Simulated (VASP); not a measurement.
# TaN (Fm-3m) in VASP: single point with PBE

Aim: the single point of TaN with PBE.

All numbers are computed with VASP 6.6.1; they aren't measurements. Logs are shortened: lines on timing, memory, paths and dates and some standing lists are left out, and cuts for length are marked.

### Step 1. The cell of the first run

It takes space group Fm-3m (No. 225, cubic). Conventional cell: a = 4.417 Å, b = 4.417 Å, c = 4.417 Å, α = 90.00°, β = 90.00°, γ = 90.00°. Ta (site symmetry m-3m) has 6 N at 2.21 Å within 2.9 Å. Within 2.9 Å of N (site symmetry m-3m) lie 6 Ta at 2.21 Å.

### Step 2. Single point, PBE

The input, INCAR:

```
SYSTEM = TaN
ALGO = Normal
EDIFF = 1E-6
ENCUT = 600
GGA = PE
GGA_COMPAT = .False.
ISIF = 2
ISMEAR = 0
LASPH = .True.
LCHARG = .False.
LREAL = .False.
LWAVE = .False.
NBANDS = 15
NELM = 120
PREC = Accurate
SIGMA = 0.1
```

The input, KPOINTS:

```
k-points
0
Gamma
  16 16 16
  0 0 0
```

The input, POSCAR:

```
TaN
1.0
    0.0000000000      2.2086305962      2.2086305962
    2.2086305962      0.0000000000      2.2086305962
    2.2086305962      2.2086305962      0.0000000000
Ta N
1 1
Direct
    0.5000000000      0.5000000000      0.5000000000
    0.0000000000      0.0000000000      0.0000000000
```

Potentials or basis: VASP PAW PBE potentials, release 64 (Ta_pv, N).

Command:

```bash
$ cat potpaw_PBE.64/Ta_pv/POTCAR potpaw_PBE.64/N/POTCAR > POTCAR
$ mpirun -np 1 vasp_std > vasp.out
```

OUTCAR:

```text
SYSTEM = TaN
   EDIFF = 1E-6
   ENCUT = 600
   GGA = PE
   ISIF = 2
   ISMEAR = 0
   LASPH = .True.
   LREAL = .False.
   NELM = 120
   PREC = Accurate

 ion  position               nearest neighbor table
   1  0.500  0.500  0.500-   2 2.21   2 2.21   2 2.21   2 2.21   2 2.21   2 2.21
   2  0.000  0.000  0.000-   1 2.21   1 2.21   1 2.21   1 2.21   1 2.21   1 2.21

  LATTYP: Found a face centered cubic cell.
 ALAT       =     4.4172611924

  Lattice vectors:

 A1 = (   0.0000000000,   2.2086305962,   2.2086305962)
 A2 = (   2.2086305962,   0.0000000000,   2.2086305962)
 A3 = (   2.2086305962,   2.2086305962,   0.0000000000)

Analysis of symmetry for initial positions (statically):
=====================================================================
 Subroutine PRICEL returns:
 Original cell was already a primitive cell.

 Routine SETGRP: Setting up the symmetry group for a
 face centered cubic supercell.

 Subroutine GETGRP returns: Found 48 space group operations
 (whereof 48 operations were pure point group operations)
 out of a pool of 48 trial point group operations.

The static configuration has the point symmetry O_h .

Analysis of symmetry for dynamics (positions and initial velocities):
=====================================================================
 Subroutine PRICEL returns:
 Original cell was already a primitive cell.

 Routine SETGRP: Setting up the symmetry group for a
 face centered cubic supercell.

 Subroutine GETGRP returns: Found 48 space group operations
 (whereof 48 operations were pure point group operations)
 out of a pool of 48 trial point group operations.

The dynamic configuration has the point symmetry O_h .

 Subroutine INISYM returns: Found 48 space group operations
 (whereof 48 operations are pure point group operations),
 and found     1 'primitive' translations

----------------------------------------------------------------------------------------

                                     Primitive cell

  volume of cell :      21.5476

  direct lattice vectors                    reciprocal lattice vectors
     0.000000000  2.208630596  2.208630596    -0.226384621  0.226384621  0.226384621
     2.208630596  0.000000000  2.208630596     0.226384621 -0.226384621  0.226384621
     2.208630596  2.208630596  0.000000000     0.226384621  0.226384621 -0.226384621

  length of vectors
     3.123475343  3.123475343  3.123475343     0.392109665  0.392109665  0.392109665

  position of ions in fractional coordinates (direct lattice)
     0.500000000  0.500000000  0.500000000
     0.000000000  0.000000000  0.000000000

  ion indices of the primitive-cell ions
   primitive index   ion index
                 1           1
                 2           2

----------------------------------------------------------------------------------------

 KPOINTS: k-points

Automatic generation of k-mesh.
 Grid dimensions read from file:
 generate k-points for:   16   16   16

 Generating k-lattice:

  Cartesian coordinates                     Fractional coordinates (reciprocal lattice)
    -0.014149039  0.014149039  0.014149039     0.062500000  0.000000000  0.000000000
     0.014149039 -0.014149039  0.014149039     0.000000000  0.062500000  0.000000000
     0.014149039  0.014149039 -0.014149039     0.000000000  0.000000000  0.062500000

  Length of vectors
     0.024506854  0.024506854  0.024506854

  Shift w.r.t. Gamma in fractional coordinates (k-lattice)
     0.000000000  0.000000000  0.000000000

 Subroutine IBZKPT returns following result:
 ===========================================

 Found    145 irreducible k-points:

 Following reciprocal coordinates:
            Coordinates               Weight
  0.000000  0.000000  0.000000      1.000000
  0.062500  0.000000  0.000000      8.000000
  0.125000  0.000000  0.000000      8.000000
  0.187500  0.000000  0.000000      8.000000
  0.250000  0.000000  0.000000      8.000000
  0.312500  0.000000  0.000000      8.000000
[... 16 lines left out ...]
 -0.125000  0.062500  0.000000     24.000000
 -0.062500  0.062500  0.000000     12.000000
 [... further k-points ...]
   k-points           NKPTS =    145   k-points in BZ     NKDIM =    145   number of bands    NBANDS=     15
   number of dos      NEDOS =    301   number of ions     NIONS =      2
   total plane-waves  NPLWV =  21952
   dimension x,y,z NGX =    28 NGY =   28 NGZ =   28
   dimension x,y,z NGXF=    56 NGYF=   56 NGZF=   56
   ions per type =               1   1
   NGX,Y,Z   is equivalent  to a cutoff of  14.90, 14.90, 14.90 a.u.
   NGXF,Y,Z  is equivalent  to a cutoff of  29.81, 29.81, 29.81 a.u.
 SYSTEM =  TaN
   PREC   = accura    normal or accurate (medium, high low for compatibility)
   ISTART =      0    job   : 0-new  1-cont  2-samecut
   ICHARG =      2    charge: 1-file 2-atom 10-const
   ISPIN  =      1    spin polarized calculation?
   LNONCOLLINEAR =      F non collinear calculations
   LSORBIT =      F    spin-orbit coupling
   LASPH  =      T    aspherical Exc in radial PAW
   ENCUT  =  600.0 eV  44.10 Ry    6.64 a.u.   6.24  6.24  6.24*2*pi/ulx,y,z
   NELM   =    120;   NELMIN=  2; NELMDL= -5     # of ELM steps
   EDIFF  = 0.1E-05   stopping-criterion for ELM
   LREAL  =      F    real-space projection
   EDIFFG = 0.1E-04   stopping-criterion for IOM
   NSW    =      0    number of steps for IOM
   IBRION =     -1    ionic relax: 0-MD 1-quasi-New 2-CG
   NFREE  =      0    steps in history (QN), initial steepest desc. (CG)
   ISIF   =      2    stress and relaxation
   ISYM   =      2    0-nonsym 1-usesym 2-fastsym
   POTIM  = 0.5000    time-step for ionic-motion
   TEBEG  =    0.0;   TEEND  =   0.0 temperature during run
   PSTRESS=    0.0 pullay stress
   NELECT =      16.0000    total number of electrons
   NUPDOWN=      -1.0000    fix difference up-down
   EMIN   =  10.00;   EMAX   =-10.00  energy-range for DOS
   EFERMI =   0.00;   METHOD = LEGACY
   ISMEAR =     0;   SIGMA  =   0.10  broadening in eV -4-tet -1-fermi 0-gaus
   EFERMI_NEDOS =   21; number of points for ismear=-14 and -15
   IALGO  =     38    algorithm
   IMIX   =      4    mixing-type and parameters
     AMIX     =   0.40;   BMIX     =  1.00
     AMIX_MAG =   1.60;   BMIX_MAG =  1.00
  volume/ion in A,a.u.               =      10.77        72.71
  Fermi-wavevector in a.u.,A,eV,Ry     =   1.482456  2.801435 29.901185  2.197675
  Thomas-Fermi vector in A             =   2.596240
   LORBIT       =      0    0 simple, 1 ext, 2 COOP (PROOUT), +10 PAW based schemes
   GGA     = PE    functional components
   LHFCALC =     F    Hartree Fock is set to
   AEXX    =    0.0000 exact exchange contribution
   IVDW    =     0    specifies the selected vdW correction
   LEPSILON=     F    determine dielectric tensor
   LRPA    =     F    only Hartree local field effects (RPA)
 non-spin polarized calculation
 Gauss-broadening in eV      SIGMA  =   0.10
  energy-cutoff  :      600.00
  volume of cell :       21.55
 maximum number of plane-waves:       736
 NGX is ok and might be reduce to    28

 number of electron      15.9999999 magnetization

 Free energy of the ion-electron system (eV)
  ---------------------------------------------------
  ext. energy  EPLUGINS =         0.00000000
  ---------------------------------------------------
  free energy    TOTEN  =       -21.82864920 eV

  energy without entropy =      -21.82286365  energy(sigma->0) =      -21.82575643

 E-fermi :   9.3887     XC(G=0): -13.3643

 val. band max:        9.3798367067   @ k =  -0.2500   0.3750   0.1250
 cond. band min:       9.3938015122   @ k =  -0.3125   0.3125   0.1250
 fundamental gap:      0.0139648055
 Fermi energy:         9.3886738064

 k-point     1 :       0.0000    0.0000    0.0000
  band No.  band energies     occupation
      1     -26.4062      2.00000
      2     -26.4062      2.00000
      3     -26.4062      2.00000
      4      -9.3586      2.00000
      5       5.6074      2.00000
      6       5.6074      2.00000
      7       5.6074      2.00000
      8       7.3270      2.00000
      9       7.3270      2.00000
     10       7.3270      2.00000
     11       9.4574      0.33101
     12       9.4574      0.33100
     13      10.8017      0.00000
     14      18.7966      0.00000
     15      21.7310      0.00000

 k-point     2 :       0.0625    0.0000    0.0000
  band No.  band energies     occupation
      1     -26.4394      2.00000
      2     -26.4092      2.00000
      3     -26.4092      2.00000
      4      -9.2661      2.00000
      5       5.1009      2.00000
      6       5.2741      2.00000
      7       5.2741      2.00000
      8       7.4816      2.00000
      9       7.4816      2.00000
     10       7.5467      2.00000
     11       9.8416      0.00000
     12       9.8416      0.00000
     13      11.0961      0.00000
     14      19.0862      0.00000
     15      21.7309      0.00000

 k-point     3 :       0.1250    0.0000    0.0000
  band No.  band energies     occupation
      1     -26.5329      2.00000
      2     -26.4179      2.00000
      3     -26.4179      2.00000
      4      -8.9986      2.00000
      5       4.0719      2.00000
      6       4.5816      2.00000
      7       4.5816      2.00000
      8       7.8431      2.00000
      9       7.8431      2.00000
     10       7.8722      2.00000
     11      10.7775      0.00000
     12      10.7775      0.00000
     13      11.8433      0.00000
     14      19.8864      0.00000
     15      21.7305      0.00000

 k-point     4 :       0.1875    0.0000    0.0000
  band No.  band energies     occupation
      1     -26.6696      2.00000
      2     -26.4308      2.00000
      3     -26.4308      2.00000
      4      -8.5848      2.00000
      5       2.9225      2.00000
      6       3.8437      2.00000
      7       3.8437      2.00000
      8       8.2040      2.00000
      9       8.3595      2.00000
     10       8.3595      2.00000
     11      11.9663      0.00000
     12      11.9663      0.00000
     13      12.7782      0.00000
     14      20.9568      0.00000
     15      21.7302      0.00000
[... 307 lines left out ...]
 k-point    22 :      -0.1875    0.0625    0.0000
  band No.  band energies     occupation
      1     -26.7265      2.00000
      2     -26.4671      2.00000
      3     -26.4253      2.00000
      4      -8.3683      2.00000
      5       2.3782      2.00000
      6       3.3694      2.00000
      7       3.8327      2.00000
      8       8.2775      2.00000
      9       8.2811      2.00000
     10       9.2387      1.96607
     11      11.4503      0.00000
     12      13.1077      0.00000
     13      13.4922      0.00000
     14      21.4633      0.00000
     15      21.7316      0.00000

 k-point    23 :      -0.1250    0.0625    0.0000
  band No.  band energies     occupation
      1     -26.5872      2.00000
      2     -26.4475      2.00000
      3     -26.4140      2.00000
      4      -8.8066      2.00000
      5       3.4278      2.00000
      6       4.0397      2.00000
      7       4.5033      2.00000
      8       7.7897      2.00000
      9       7.9971      2.00000
     10       8.5831      2.00000
     11      10.4373      0.00000
     12      11.8549      0.00000
     13      12.5246      0.00000
     14      20.4480      0.00000
     15      21.7302      0.00000

 k-point    24 :      -0.0625    0.0625    0.0000
  band No.  band energies     occupation
      1     -26.4854      2.00000
      2     -26.4272      2.00000
      3     -26.4083      2.00000
      4      -9.1171      2.00000
      5       4.4105      2.00000
      6       4.7377      2.00000
      7       5.0741      2.00000
      8       7.4988      2.00000
      9       7.7088      2.00000
     10       8.0145      2.00000
     11       9.8569      0.00000
     12      10.7116      0.00000
     13      11.6234      0.00000
     14      19.5460      0.00000
     15      21.7307      0.00000

 [... further k-points ...]

------------------------ aborting loop because EDIFF is reached ----------------------------------------

  FORCE on cell =-STRESS in cart. coord.  units (eV):
  Direction    XX          YY          ZZ          XY          YZ          ZX
  --------------------------------------------------------------------------------------
  -------------------------------------------------------------------------------------
  Total        0.0902594      0.0902594      0.0902594      0.0000000      0.0000000     -0.0000000
  in kB        6.7112593      6.7112593      6.7112593      0.0000000      0.0000000     -0.0000000
  external PRESSURE =       6.7112593 kB  Pullay stress =       0.0000000 kB

 VOLUME and BASIS-vectors are now :
 -----------------------------------------------------------------------------
  energy-cutoff  :      600.00
  volume of cell :       21.55
      direct lattice vectors                 reciprocal lattice vectors
     0.000000000  2.208630596  2.208630596    -0.226384621  0.226384621  0.226384621
     2.208630596  0.000000000  2.208630596     0.226384621 -0.226384621  0.226384621
     2.208630596  2.208630596  0.000000000     0.226384621  0.226384621 -0.226384621

 POSITION                                       TOTAL-FORCE (eV/Angst)
 -----------------------------------------------------------------------------------
      2.20863      2.20863      2.20863        -0.000000     -0.000000      0.000000
      0.00000      0.00000      0.00000         0.000000      0.000000     -0.000000
 -----------------------------------------------------------------------------------
    total drift:                                0.000000      0.000000      0.000000

  FREE ENERGIE OF THE ION-ELECTRON SYSTEM (eV)
  ---------------------------------------------------
  free  energy   TOTEN  =       -21.8286491997 eV

  energy  without entropy=      -21.8228636519  energy(sigma->0) =      -21.82575643
```

Run time: 47 s. Hardware: 1 thread of Intel Xeon 8481C, shared host; peak memory 0.2 GiB.

Results:

```yaml
Free_energy: -21.8286 eV
Pressure: 0.7 GPa
Band_gap_on_the_k_mesh: zero (bands 8 and 9 overlap by 3.93 eV)
```

Levels at points of the mesh, in eV from the Fermi level:
| k point | band 6 | band 7 | band 8 | band 9 | band 10 | band 11 |
| --- | --- | --- | --- | --- | --- | --- |
| (0.00, 0.00, 0.00) | -3.78 | -3.78 | -2.06 | -2.06 | -2.06 | 0.07 |
| (0.50, 0.00, 0.00) | -7.48 | -7.48 | 1.87 | 1.87 | 1.96 | 3.79 |
| (0.50, 0.50, 0.00) | -5.37 | -4.60 | -4.60 | 2.08 | 3.48 | 3.48 |

Caveat: spin-orbit coupling is left out, which moves the levels of the heavy elements.
